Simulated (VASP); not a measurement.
Mn: single point with r2SCAN

Crystal: Mn.

```
Mn
1.0
    -1.38029    1.38029    1.38029
     1.38029   -1.38029    1.38029
     1.38029    1.38029   -1.38029
Mn
1
Cartesian
  0.0000 0.0000 0.0000
```

- Program: VASP 6.6.1
- Task: single point
- Functional: r2SCAN
- Potentials or basis: VASP PAW PBE potentials, release 64 (Mn_pv)
- Cutoff: 550 eV
- k mesh: 8 × 8 × 8
- Occupations: fermi-dirac, width 0.1 eV
- Spin: no spin polarisation
- Dipole correction: no
- Further INCAR settings: ALGO = Normal; EDIFF = 1e-06; NBANDS = 12

```json
{"Pressure": "-0.1 GPa"}
```

Levels at points of the mesh, in eV from the Fermi level:
| k point | band 3 | band 4 | band 5 | band 6 | band 7 | band 8 | band 9 | band 10 |
| --- | --- | --- | --- | --- | --- | --- | --- | --- |
| (0.00, 0.00, 0.00) | -49.82 | -9.35 | -1.81 | -1.81 | -1.81 | 0.52 | 0.52 | 24.68 |
| (0.50, 0.00, 0.00) | -49.82 | -5.39 | -3.38 | 0.43 | 0.48 | 0.85 | 1.92 | 9.83 |
| (0.50, 0.50, 0.50) | -50.41 | -5.10 | -5.10 | 1.54 | 1.54 | 1.54 | 11.13 | 11.13 |

Run time: 14 s on 1 thread of AMD EPYC 7R13 Processor (Zen 3), on a shared host, peak memory 0.09 GiB.

Caveat: the k points lie up to 0.40 Å⁻¹ apart; the PAW data sets were made with another functional, which shifts forces and pressure a little; the run has no spin polarisation. Spin polarisation is off, so any magnetic state and its effect on volume and gap are missing.
